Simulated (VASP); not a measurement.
## Nb: relaxation of cell and atoms with LDA

Nb:

```
CELL_PARAMETERS angstrom
2.96000 0.00000 0.00000
-1.48000 2.56344 0.00000
0.00000 0.00000 4.83368
ATOMIC_POSITIONS crystal
Nb 0.33333 0.66667 0.25000
Nb 0.66667 0.33333 0.75000
```

This isn't the form of Nb at room conditions, which is bcc.

```yaml
Program: VASP 6.6.1
Task: relaxation of cell and atoms
Functional: LDA
Potentials_or_basis: VASP PAW LDA potentials, release 64 (Nb_sv)
Cutoff: 500 eV
k_mesh: 10 × 10 × 5
Occupations: fermi-dirac, width 0.1 eV
Spin: no spin polarisation
Dipole_correction: no
Further_INCAR_settings: ALGO = Normal; EDIFF = 1e-07; IBRION = 2; EDIFFG = -0.02; NSW = 80; ISIF = 3
```

The relaxed volume is 17.62 Å³/atom and the relaxed cell is a = 2.798 Å, b = 2.798 Å, c = 5.198 Å, α = 90.00°, β = 90.00°, γ = 120.00°. The space group after relaxing (to 0.1 Å) is P6_3/mmc (No. 194). The energy gained by relaxing is 86.6 meV/atom and the ionic steps are 9. The pressure after relaxing is 0.0 GPa. The band gap on the k mesh is zero (bands 13 and 14 overlap by 2.11 eV).

The path:
| step | energy change (eV) | largest force (eV/Å) | pressure (GPa) | volume (Å³) |
| --- | --- | --- | --- | --- |
| 1 | 0.0000 | 0.0000 | -6.48 | 36.68 |
| 2 | -0.0035 | 0.0000 | 14.44 | 32.85 |
| 3 | -0.0614 | 0.0000 | 3.21 | 34.66 |
| 4 | -0.1503 | 0.0000 | 4.77 | 34.34 |
| 5 | -0.1552 | 0.0000 | 5.58 | 34.22 |
| 6 | -0.1222 | 0.0000 | -8.01 | 37.03 |
| 7 | -0.1730 | 0.0000 | 0.04 | 35.25 |
| 8 | -0.1730 | 0.0000 | 0.14 | 35.23 |
| 9 | -0.1732 | 0.0000 | 0.02 | 35.25 |

Final structure:
```
Nb
1.0
     2.79832    0.00000    0.00000
    -1.39916    2.42342    0.00000
     0.00000    0.00000    5.19762
Nb
2
Cartesian
  0.0000 1.6156 1.2994
  1.3992 0.8078 3.8982
```

Levels at points of the mesh, in eV from the Fermi level:
| k point | band 9 | band 10 | band 11 | band 12 | band 13 | band 14 | band 15 | band 16 | band 17 |
| --- | --- | --- | --- | --- | --- | --- | --- | --- | --- |
| (0.00, 0.00, 0.00) | -6.32 | -4.08 | -1.27 | 0.28 | 0.28 | 0.53 | 0.73 | 0.73 | 2.80 |
| (0.50, 0.00, 0.00) | -3.94 | -3.57 | -3.53 | -0.73 | 0.32 | 0.47 | 0.79 | 4.65 | 6.00 |

It took 3.1 min on 1 thread of Intel Xeon 8481C, on a shared host, peak memory 0.16 GiB.
